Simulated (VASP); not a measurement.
# TiCoC4N4 (P-43m) in VASP: further runs

The runs below take TiCoC4N4 through single point, with PBE.

Program: VASP 6.6.1. These are calculated values, not measurements. Logs are shortened: lines on timing, memory, paths and dates and some standing lists are left out, and cuts for length are marked.

## Step 1: The cell of the first run

Symmetry: P-43m, No. 215, cubic system. Conventional cell: a = 5.705 Å, b = 5.705 Å, c = 5.705 Å, α = 90.00°, β = 90.00°, γ = 90.00°. Within 2.6 Å of Ti (site symmetry -43m) lie 4 N at 1.93 Å. Within 2.4 Å of Co (site symmetry -43m) lie 4 C at 1.82 Å. Within 1.6 Å of C (site symmetry 3m) lie 1 N at 1.20 Å. N (site symmetry 3m) has 1 C at 1.20 Å within 1.6 Å.

## Step 2: Single point, PBE, collinear spin, ferrimagnetic start

File INCAR:

```
ALGO = Normal ; EDIFF = 1E-7
ENCUT = 520 ; GGA = PE
ISIF = 2 ; ISMEAR = 0
ISPIN = 2 ; LASPH = True
LCHARG = False ; LMAXMIX = 4
LORBIT = 11 ; LREAL = False
LWAVE = False ; MAGMOM = 1 -3 0 0 0 0 0 0 0 0
NBANDS = 44 ; NELM = 150
PREC = Accurate ; SIGMA = 0.1
```

File KPOINTS:

```
k-points
0
Gamma
  4 4 4
```

File POSCAR:

```
TiCoC4N4
1.0
    5.7051837622      0.0000000000      0.0000000000
    0.0000000000      5.7051837622      0.0000000000
    0.0000000000      0.0000000000      5.7051837622
Ti Co C N
1 1 4 4
Direct
    0.5000000000      0.5000000000      0.5000000000
    0.0000000000      0.0000000000      0.0000000000
    0.1837158700      0.1837158700      0.1837158700
    0.1837158700      0.8162841300      0.8162841300
    0.8162841300      0.1837158700      0.8162841300
    0.8162841300      0.8162841300      0.1837158700
    0.3049119060      0.3049119060      0.3049119060
    0.3049119060      0.6950880940      0.6950880940
    0.6950880940      0.3049119060      0.6950880940
    0.6950880940      0.6950880940      0.3049119060
```

Potentials or basis: VASP PAW PBE potentials, release 64 (Ti_sv, Co, C, N).

Started as:

```bash
$ cat potpaw_PBE.64/Ti_sv/POTCAR potpaw_PBE.64/Co/POTCAR potpaw_PBE.64/C/POTCAR potpaw_PBE.64/N/POTCAR > POTCAR
$ mpirun -np 1 vasp_std > vasp.out
```

OUTCAR:

```text
EDIFF = 1E-7
   ENCUT = 520
   GGA = PE
   ISIF = 2
   ISMEAR = 0
   ISPIN = 2
   LASPH = True
   LORBIT = 11
   LREAL = False
   NELM = 150
   PREC = Accurate

 ion  position               nearest neighbor table
   1  0.500  0.500  0.500-   7 1.93   8 1.93   9 1.93  10 1.93
   2  0.000  0.000  0.000-   3 1.82   4 1.82   5 1.82   6 1.82
   3  0.184  0.184  0.184-   7 1.20   2 1.82
   4  0.184  0.816  0.816-   8 1.20   2 1.82
   5  0.816  0.184  0.816-   9 1.20   2 1.82
   6  0.816  0.816  0.184-  10 1.20   2 1.82
   7  0.305  0.305  0.305-   3 1.20   1 1.93
   8  0.305  0.695  0.695-   4 1.20   1 1.93
   9  0.695  0.305  0.695-   5 1.20   1 1.93
  10  0.695  0.695  0.305-   6 1.20   1 1.93

  LATTYP: Found a simple cubic cell.
 ALAT       =     5.7051837622

  Lattice vectors:

 A1 = (   5.7051837622,   0.0000000000,   0.0000000000)
 A2 = (   0.0000000000,   5.7051837622,   0.0000000000)
 A3 = (   0.0000000000,   0.0000000000,   5.7051837622)

Analysis of symmetry for initial positions (statically):
=====================================================================
 Subroutine PRICEL returns:
 Original cell was already a primitive cell.

 Routine SETGRP: Setting up the symmetry group for a
 simple cubic supercell.

 Subroutine GETGRP returns: Found 24 space group operations
 (whereof 24 operations were pure point group operations)
 out of a pool of 48 trial point group operations.

The static configuration has the point symmetry T_d .

Analysis of symmetry for dynamics (positions and initial velocities):
=====================================================================
 Subroutine PRICEL returns:
 Original cell was already a primitive cell.

 Routine SETGRP: Setting up the symmetry group for a
 simple cubic supercell.

 Subroutine GETGRP returns: Found 24 space group operations
 (whereof 24 operations were pure point group operations)
 out of a pool of 48 trial point group operations.

The dynamic configuration has the point symmetry T_d .

Analysis of structural, dynamic, and magnetic symmetry:
=====================================================================
 Subroutine PRICEL returns:
 Original cell was already a primitive cell.

 Routine SETGRP: Setting up the symmetry group for a
 simple cubic supercell.

[... 149 lines left out ...]
  free energy    TOTEN  =       -84.09565007 eV

  energy without entropy =      -84.06830666  energy(sigma->0) =      -84.08197837

 E-fermi :   0.0906     XC(G=0):  -7.6107

 val. band max:        0.0901539550   @ k =   0.5000   0.0000   0.0000
 cond. band min:       0.1309585212   @ k =   0.2500   0.2500   0.0000
 fundamental gap:      0.0408045662
 Fermi energy:         0.0906413022

 spin component 1

 k-point     1 :       0.0000    0.0000    0.0000
  band No.  band energies     occupation
      1     -57.8912      1.00000
      2     -34.1606      1.00000
      3     -34.1606      1.00000
      4     -34.1606      1.00000
      5     -17.8381      1.00000
      6     -17.6685      1.00000
[... 419 lines left out ...]
     39       5.2306      0.00000
     40       5.2306      0.00000
 Fermi energy:         0.0906413022

 spin component 2

 k-point     1 :       0.0000    0.0000    0.0000
  band No.  band energies     occupation
      1     -57.6605      1.00000
      2     -33.9309      1.00000
      3     -33.9309      1.00000
      4     -33.9309      1.00000
      5     -17.8883      1.00000
      6     -17.7191      1.00000
[... 419 lines left out ...]
     39       5.0526      0.00000
     40       5.0526      0.00000
 [bands above 40 left out]

------------------------ aborting loop because EDIFF is reached ----------------------------------------

  FORCE on cell =-STRESS in cart. coord.  units (eV):
  Direction    XX          YY          ZZ          XY          YZ          ZX
  --------------------------------------------------------------------------------------
  -------------------------------------------------------------------------------------
  Total        0.1156922      0.1156922      0.1156922      0.0000000      0.0000000     -0.0000000
  in kB        0.9981731      0.9981731      0.9981731      0.0000000      0.0000000     -0.0000000
  external PRESSURE =       0.9981731 kB  Pullay stress =       0.0000000 kB

 VOLUME and BASIS-vectors are now :
 -----------------------------------------------------------------------------
  energy-cutoff  :      520.00
  volume of cell :      185.70
      direct lattice vectors                 reciprocal lattice vectors
     5.705183762  0.000000000  0.000000000     0.175279192  0.000000000  0.000000000
     0.000000000  5.705183762  0.000000000     0.000000000  0.175279192  0.000000000
     0.000000000  0.000000000  5.705183762     0.000000000  0.000000000  0.175279192

 POSITION                                       TOTAL-FORCE (eV/Angst)
 -----------------------------------------------------------------------------------
      2.85259      2.85259      2.85259         0.000000     -0.000000      0.000000
      0.00000      0.00000      0.00000         0.000000      0.000000      0.000000
      1.04813      1.04813      1.04813        -0.129862     -0.129862     -0.129862
      1.04813      4.65705      4.65705        -0.129862      0.129862      0.129862
      4.65705      1.04813      4.65705         0.129862     -0.129862      0.129862
      4.65705      4.65705      1.04813         0.129862      0.129862     -0.129862
      1.73958      1.73958      1.73958         0.124884      0.124884      0.124884
      1.73958      3.96561      3.96561         0.124884     -0.124884     -0.124884
      3.96561      1.73958      3.96561        -0.124884      0.124884     -0.124884
      3.96561      3.96561      1.73958        -0.124884     -0.124884      0.124884
 -----------------------------------------------------------------------------------
    total drift:                               -0.000000     -0.000000     -0.000000

  FREE ENERGIE OF THE ION-ELECTRON SYSTEM (eV)
  ---------------------------------------------------
  free  energy   TOTEN  =       -84.0956500743 eV

  energy  without entropy=      -84.0683066640  energy(sigma->0) =      -84.08197837

 total charge

# of ion       s       p       d       tot
------------------------------------------
    1        2.230   6.230   1.856  10.317
    2        0.557   0.916   7.328   8.802
    3        0.961   1.558   0.000   2.519
    4        0.961   1.558   0.000   2.519
    5        0.961   1.558   0.000   2.519
    6        0.961   1.558   0.000   2.519
    7        1.294   2.630   0.000   3.924
    8        1.294   2.630   0.000   3.924
    9        1.294   2.630   0.000   3.924
   10        1.294   2.630   0.000   3.924
--------------------------------------------------
tot         11.804  23.900   9.185  44.889

 magnetization (x)

# of ion       s       p       d       tot
------------------------------------------
    1        0.002   0.003   0.225   0.230
    2       -0.005  -0.089  -0.896  -0.990
    3       -0.005   0.016   0.000   0.011
    4       -0.005   0.016   0.000   0.011
    5       -0.005   0.016   0.000   0.011
    6       -0.005   0.016   0.000   0.011
    7       -0.004  -0.041   0.000  -0.045
    8       -0.004  -0.041   0.000  -0.045
    9       -0.004  -0.041   0.000  -0.045
   10       -0.004  -0.041   0.000  -0.045
--------------------------------------------------
tot         -0.039  -0.186  -0.671  -0.896
```

OSZICAR:

```text
N       E                     dE             d eps       ncg     rms          rms(c)
DAV:   1     0.553261165636E+03    0.55326E+03   -0.25133E+04  1760   0.120E+03
DAV:   2    -0.102688885440E+02   -0.56353E+03   -0.52412E+03  1936   0.340E+02
DAV:   3    -0.957783039690E+02   -0.85509E+02   -0.83280E+02  2544   0.140E+02
[... 13 lines left out ...]
DAV:  17    -0.840956519908E+02   -0.22654E-04   -0.62800E-05  2348   0.369E-02    0.498E-02
DAV:  18    -0.840956531493E+02   -0.11585E-05   -0.15151E-05  2396   0.175E-02    0.303E-02
DAV:  19    -0.840956507913E+02    0.23580E-05   -0.48561E-06  2508   0.182E-02    0.138E-02
DAV:  20    -0.840956502832E+02    0.50808E-06   -0.19889E-06  2496   0.729E-03    0.741E-03
DAV:  21    -0.840956501720E+02    0.11117E-06   -0.22866E-07  1092   0.221E-03    0.506E-03
DAV:  22    -0.840956500743E+02    0.97765E-07   -0.52298E-07  1056   0.275E-03
   1 F= -.84095650E+02 E0= -.84081978E+02  d E =-.273434E-01  mag=    -1.0000
```

stdout:

```text
POSCAR found type information on POSCAR TiCoC N
 POSCAR found :  4 types and      10 ions
 scaLAPACK will be used
 LDA part: xc-table for (Slater+PW92), standard interpolation
 POSCAR, INCAR and KPOINTS ok, starting setup
 FFT: planning ... GRIDC
 FFT: planning ... GRID_SOFT
 FFT: planning ... GRID
 WAVECAR not read
 entering main loop
```

It took 2.7 min on 1 thread of Intel Xeon Platinum 8488C (Sapphire Rapids), shared host; peak memory 0.39 GiB.

What came out:

```
Free energy                                           : -84.0957 eV
Pressure                                              : 0.1 GPa
Largest force                                         : 0.225 eV/Å
Band gap on the k mesh                                : zero (filled and empty bands overlap)
Net moment                                            : -1.00 μB per cell
Site moments                                          : Ti +0.23; Co -0.99; C +0.01; N -0.04 μB
Valence electrons inside the program's atomic spheres : Ti 10.32; Co 8.80; C 2.52; N 3.92
```

Forces in eV/Å, atoms in the order of the input:
```
Ti   0.000  0.000  0.000
Co   0.000  0.000  0.000
C   -0.130 -0.130 -0.130
C   -0.130  0.130  0.130
C    0.130 -0.130  0.130
C    0.130  0.130 -0.130
N    0.125  0.125  0.125
N    0.125 -0.125 -0.125
N   -0.125  0.125 -0.125
N   -0.125 -0.125  0.125
```

Caveat: a cell with one magnetic atom can't hold antiferromagnetic order, which such compounds often take. With open d or f shells a metallic result of PBE can be an artefact of self-interaction; +U or a hybrid may open a gap.

## Step 3: Single point, PBE, collinear spin, ferrimagnetic start

This run uses another cell than the first one, of 20.63 Å³/atom.

File INCAR:

```
  PREC = Accurate
  ENCUT = 520
  EDIFF = 1E-6
  ISMEAR = 0
  SIGMA = 0.1
  LREAL = F
  LASPH = T
  NELM = 150
  ALGO = Normal
  ISIF = 2
  LWAVE = F
  LCHARG = F
  ISPIN = 2
  MAGMOM = 1 -3 0 0 0 0 0 0 0 0
  LORBIT = 11
  LMAXMIX = 4
  GGA = PE
  NBANDS = 44
```

File KPOINTS:

```
regular mesh
0
Gamma
  4 4 4
```

File POSCAR:

```
TiCoC4N4
1.0
    5.9086026500      0.0000000000      0.0000000000
    0.0000000000      5.9086026500      0.0000000000
    0.0000000000      0.0000000000      5.9086026500
Ti Co C N
1 1 4 4
Direct
    0.5000000000      0.5000000000      0.5000000000
    0.0000000000      0.0000000000      0.0000000000
    0.1873167900      0.1873167900      0.1873167900
    0.1873167900      0.8126832100      0.8126832100
    0.8126832100      0.1873167900      0.8126832100
    0.8126832100      0.8126832100      0.1873167900
    0.3016415900      0.3016415900      0.3016415900
    0.3016415900      0.6983584100      0.6983584100
    0.6983584100      0.3016415900      0.6983584100
    0.6983584100      0.6983584100      0.3016415900
```

Potentials or basis: VASP PAW PBE potentials, release 64 (Ti_sv, Co, C, N).

Started as:

```bash
$ cat potpaw_PBE.64/Ti_sv/POTCAR potpaw_PBE.64/Co/POTCAR potpaw_PBE.64/C/POTCAR potpaw_PBE.64/N/POTCAR > POTCAR
$ mpirun -np 1 vasp_std > vasp.out
```

Wall time 3.3 min (1 thread of Intel Xeon Platinum 8488C (Sapphire Rapids), shared host); peak memory 0.49 GiB.

It converged, with:

```
Free energy                                           : -83.5934 eV
Pressure                                              : -0.9 GPa
Largest force                                         : 2.824 eV/Å
Band gap on the k mesh                                : zero (filled and empty bands overlap)
Net moment                                            : -1.00 μB per cell
Site moments                                          : Ti +0.79; Co -1.67; C +0.02; N -0.05 μB
Valence electrons inside the program's atomic spheres : Ti 10.13; Co 8.37; C 2.56; N 3.93
```

Forces in eV/Å, atoms in the order of the input:
```
Ti   0.000  0.000  0.000
Co   0.000  0.000  0.000
C   -1.495 -1.495 -1.495
C   -1.495  1.495  1.495
C    1.495 -1.495  1.495
C    1.495  1.495 -1.495
N    1.631  1.631  1.631
N    1.631 -1.631 -1.631
N   -1.631  1.631 -1.631
N   -1.631 -1.631  1.631
```

Levels at points of the mesh, in eV from the Fermi level:
Spin up:
```
           k point  band 24  band 25  band 26  band 27  band 28  band 29  band 30  band 31  band 32  band 33
(0.00, 0.00, 0.00)    -4.16    -1.42    -1.42    -0.06    -0.06    -0.06     0.25     0.25     1.34     1.34
(0.50, 0.00, 0.00)    -4.26    -1.25    -1.08    -0.61     0.04     0.05     0.05     0.79     1.37     1.53
(0.50, 0.50, 0.00)    -4.24    -1.24    -1.09    -0.54     0.02     0.18     0.18     0.81     1.37     1.45
(0.50, 0.50, 0.50)    -4.04    -1.43    -1.43     0.14     0.14     0.14     0.28     0.28     1.38     1.38
```
Spin down:
```csv
k point,band 27,band 28,band 29,band 30,band 31,band 32
"(0.00, 0.00, 0.00)",-1.27,-1.27,-1.27,1.04,1.04,1.38
"(0.50, 0.00, 0.00)",-1.36,-1.23,-1.23,1.04,1.05,1.63
"(0.50, 0.50, 0.00)",-1.32,-1.18,-1.18,1.00,1.07,1.63
"(0.50, 0.50, 0.50)",-1.19,-1.19,-1.19,1.06,1.06,1.59
```

Caveat: a cell with one magnetic atom can't hold antiferromagnetic order, which such compounds often take; forces of over 1 eV/Å act on the atoms, so gaps and moduli don't describe the material at rest. With open d or f shells a metallic result of PBE can be an artefact of self-interaction; +U or a hybrid may open a gap.

The gap in the log of VASP goes by the Fermi energy; the results here count the filled bands.